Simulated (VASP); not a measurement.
# Hg2H3F (P-3m1) in VASP: single point with PBE

Aim: the single point of Hg2H3F with PBE.

Everything below comes from runs of VASP 6.6.1. Logs are shortened: lines on timing, memory, paths and dates and some standing lists are left out, and cuts for length are marked.

## 1. The cell of the first run

The structure is trigonal, space group P-3m1 (No. 164). Conventional cell: a = 3.584 Å, b = 3.584 Å, c = 6.338 Å, α = 90.00°, β = 90.00°, γ = 120.00°. Hg (site symmetry 3m) has 7 H at 2.10 to 2.50 Å and 3 F at 2.72 Å within 2.8 Å. H (site symmetry 3m) has 4 Hg at 2.10 to 2.48 Å and 3 H at 2.33 Å within 2.8 Å. Within 3.2 Å of H (site symmetry -3m) lie 6 H at 2.33 Å and 6 Hg at 2.50 Å and 2 F at 3.17 Å. F (site symmetry -3m) has 6 Hg at 2.72 Å and 8 H at 2.95 to 3.17 Å and 6 F at 3.58 Å within 3.6 Å.

The cell was generated, and may not be a known phase.

## 2. Single point, PBE

The input, INCAR:

```
ALGO = Normal
EDIFF = 1E-6
ENCUT = 600
GGA = PE
GGA_COMPAT = F
ISIF = 2
ISMEAR = 0
LASPH = T
LCHARG = T
LELF = T
LREAL = F
LVHAR = T
LWAVE = F
NBANDS = 26
NELM = 120
PREC = Accurate
SIGMA = 0.15
```

The input, KPOINTS:

```
k-points
0
Gamma
  3 3 2
```

The input, POSCAR:

```
Hg2H3F
1.0
    3.5837774150      0.0000000000      0.0000000000
   -1.7918887075      3.1036422829      0.0000000000
    0.0000000000      0.0000000000      6.3380261050
Hg H F
2 3 1
Direct
    0.3333333333      0.6666666667      0.2778811568
    0.6666666667      0.3333333333      0.7221188432
    0.3333333333      0.6666666667      0.6684029231
    0.6666666667      0.3333333333      0.3315970769
    0.0000000000      0.0000000000      0.5000000000
    0.0000000000      0.0000000000      0.0000000000
```

Potentials or basis: VASP PAW PBE potentials, release 64 (Hg, H, F).

On the command line:

```sh
$ cat potpaw_PBE.64/Hg/POTCAR potpaw_PBE.64/H/POTCAR potpaw_PBE.64/F/POTCAR > POTCAR
$ mpirun -np 1 vasp_std > vasp.out
```

OUTCAR:

```text
EDIFF = 1E-6
   ENCUT = 600
   GGA = PE
   ISIF = 2
   ISMEAR = 0
   LASPH = T
   LREAL = F
   NELM = 120
   PREC = Accurate

 ion  position               nearest neighbor table
   1  0.333  0.667  0.278-   4 2.10   4 2.10   4 2.10   6 2.72   6 2.72   6 2.72   2 3.49   2 3.49
                             2 3.49
   2  0.667  0.333  0.722-   3 2.10   3 2.10   3 2.10   6 2.72   6 2.72   6 2.72   1 3.49   1 3.49
                             1 3.49
   3  0.333  0.667  0.668-   2 2.10   2 2.10   2 2.10
   4  0.667  0.333  0.332-   1 2.10   1 2.10   1 2.10
   5  0.000  0.000  0.500-
   6  0.000  0.000  0.000-   1 2.72   2 2.72   2 2.72   1 2.72   2 2.72   1 2.72

  LATTYP: Found a hexagonal cell.
 ALAT       =     3.5837774150
 C/A-ratio  =     1.7685322974

  Lattice vectors:

 A1 = (   3.5837774150,   0.0000000000,   0.0000000000)
 A2 = (  -1.7918887075,   3.1036422829,   0.0000000000)
 A3 = (   0.0000000000,   0.0000000000,   6.3380261050)

Analysis of symmetry for initial positions (statically):
=====================================================================
 Subroutine PRICEL returns:
 Original cell was already a primitive cell.

 Routine SETGRP: Setting up the symmetry group for a
 hexagonal supercell.

 Subroutine GETGRP returns: Found 12 space group operations
 (whereof 12 operations were pure point group operations)
 out of a pool of 24 trial point group operations.

The static configuration has the point symmetry D_3d.

Analysis of symmetry for dynamics (positions and initial velocities):
=====================================================================
 Subroutine PRICEL returns:
 Original cell was already a primitive cell.

 Routine SETGRP: Setting up the symmetry group for a
 hexagonal supercell.

 Subroutine GETGRP returns: Found 12 space group operations
 (whereof 12 operations were pure point group operations)
 out of a pool of 24 trial point group operations.

The dynamic configuration has the point symmetry D_3d.

 Subroutine INISYM returns: Found 12 space group operations
 (whereof 12 operations are pure point group operations),
 and found     1 'primitive' translations

----------------------------------------------------------------------------------------

                                     Primitive cell

  volume of cell :      70.4964
[... 78 lines left out ...]
   EDIFF  = 0.1E-05   stopping-criterion for ELM
   LREAL  =      F    real-space projection
   EDIFFG = 0.1E-04   stopping-criterion for IOM
   NSW    =      0    number of steps for IOM
   IBRION =     -1    ionic relax: 0-MD 1-quasi-New 2-CG
   NFREE  =      0    steps in history (QN), initial steepest desc. (CG)
   ISIF   =      2    stress and relaxation
   ISYM   =      2    0-nonsym 1-usesym 2-fastsym
   POTIM  = 0.5000    time-step for ionic-motion
   TEBEG  =    0.0;   TEEND  =   0.0 temperature during run
   PSTRESS=    0.0 pullay stress
   NELECT =      34.0000    total number of electrons
   NUPDOWN=      -1.0000    fix difference up-down
   EMIN   =  10.00;   EMAX   =-10.00  energy-range for DOS
   EFERMI =   0.00;   METHOD = LEGACY
   ISMEAR =     0;   SIGMA  =   0.15  broadening in eV -4-tet -1-fermi 0-gaus
   EFERMI_NEDOS =   21; number of points for ismear=-14 and -15
   IALGO  =     38    algorithm
   IMIX   =      4    mixing-type and parameters
     AMIX     =   0.40;   BMIX     =  1.00
     AMIX_MAG =   1.60;   BMIX_MAG =  1.00
  volume/ion in A,a.u.               =      11.75        79.29
  Fermi-wavevector in a.u.,A,eV,Ry     =   1.283844  2.426113 22.425874  1.648255
  Thomas-Fermi vector in A             =   2.416073
   LORBIT       =      0    0 simple, 1 ext, 2 COOP (PROOUT), +10 PAW based schemes
   GGA     = PE    functional components
   LHFCALC =     F    Hartree Fock is set to
   AEXX    =    0.0000 exact exchange contribution
   IVDW    =     0    specifies the selected vdW correction
   LEPSILON=     F    determine dielectric tensor
   LRPA    =     F    only Hartree local field effects (RPA)
 non-spin polarized calculation
 Gauss-broadening in eV      SIGMA  =   0.15
  energy-cutoff  :      600.00
  volume of cell :       70.50
 maximum number of plane-waves:      2379
 NGX is ok and might be reduce to    30

 number of electron      33.9999999 magnetization

 Free energy of the ion-electron system (eV)
  ---------------------------------------------------
  ext. energy  EPLUGINS =         0.00000000
  ---------------------------------------------------
  free energy    TOTEN  =       -10.48568591 eV

  energy without entropy =      -10.46957052  energy(sigma->0) =      -10.47762821

 E-fermi :   1.0401     XC(G=0): -10.3775

 val. band max:        0.7699313543   @ k =   0.0000   0.0000   0.0000
 cond. band min:       1.1095145066   @ k =   0.3333   0.3333   0.0000
 fundamental gap:      0.3395831523
 Fermi energy:         1.0400966997

 k-point     1 :       0.0000    0.0000    0.0000
  band No.  band energies     occupation
      1     -20.6233      2.00000
      2      -7.9712      2.00000
      3      -6.9167      2.00000
      4      -5.2402      2.00000
      5      -5.2402      2.00000
      6      -5.1433      2.00000
[... 163 lines left out ...]
     25      11.4686      0.00000
     26      15.7815      0.00000

------------------------ aborting loop because EDIFF is reached ----------------------------------------

  FORCE on cell =-STRESS in cart. coord.  units (eV):
  Direction    XX          YY          ZZ          XY          YZ          ZX
  --------------------------------------------------------------------------------------
  -------------------------------------------------------------------------------------
  Total       -0.0632010     -0.0632010     -0.0990306     -0.0000000      0.0000000      0.0000000
  in kB       -1.4363740     -1.4363740     -2.2506769     -0.0000000      0.0000000      0.0000000
  external PRESSURE =      -1.7078083 kB  Pullay stress =       0.0000000 kB

 VOLUME and BASIS-vectors are now :
 -----------------------------------------------------------------------------
  energy-cutoff  :      600.00
  volume of cell :       70.50
      direct lattice vectors                 reciprocal lattice vectors
     3.583777415  0.000000000  0.000000000     0.279035187  0.161101040  0.000000000
    -1.791888708  3.103642283  0.000000000     0.000000000  0.322202080  0.000000000
     0.000000000  0.000000000  6.338026105     0.000000000  0.000000000  0.157777829

 POSITION                                       TOTAL-FORCE (eV/Angst)
 -----------------------------------------------------------------------------------
     -0.00000      2.06909      1.76122        -0.000000      0.000000      0.022641
      1.79189      1.03455      4.57681        -0.000000      0.000000     -0.022641
     -0.00000      2.06909      4.23636         0.000000      0.000000     -0.003503
      1.79189      1.03455      2.10167         0.000000      0.000000      0.003503
      0.00000      0.00000      3.16901         0.000000      0.000000     -0.000000
      0.00000      0.00000      0.00000         0.000000      0.000000     -0.000000
 -----------------------------------------------------------------------------------
    total drift:                                0.000000     -0.000000      0.000000

  FREE ENERGIE OF THE ION-ELECTRON SYSTEM (eV)
  ---------------------------------------------------
  free  energy   TOTEN  =       -10.4856859131 eV

  energy  without entropy=      -10.4695705169  energy(sigma->0) =      -10.47762821
```

stdout:

```text
POSCAR found type information on POSCAR HgH F
 POSCAR found :  3 types and       6 ions
 scaLAPACK will be used
 LDA part: xc-table for (Slater+PW92), standard interpolation
 POSCAR, INCAR and KPOINTS ok, starting setup
 FFT: planning ... GRIDC
 FFT: planning ... GRID_SOFT
 FFT: planning ... GRID
 WAVECAR not read
 entering main loop
```

Wall time 24 s (1 thread of Intel Xeon (Emerald Rapids), shared host); peak memory 0.21 GiB.

Results:

```
Free energy            : -10.4857 eV
Pressure               : -0.2 GPa
Largest force          : 0.023 eV/Å
Band gap on the k mesh : zero (bands 17 and 18 overlap by 0.92 eV)
```

Forces on the atoms (eV/Å):
```
Hg   0.000  0.000  0.023
Hg   0.000  0.000 -0.023
H    0.000  0.000 -0.004
H    0.000  0.000  0.004
H    0.000  0.000  0.000
F    0.000  0.000  0.000
```

Caveat: the k points lie up to 0.67 Å⁻¹ apart, too coarse for converged energies and pressures of a metal; spin-orbit coupling is left out, which moves the levels of the heavy elements.

The gap in the log of VASP goes by the Fermi energy; the results here count the filled bands.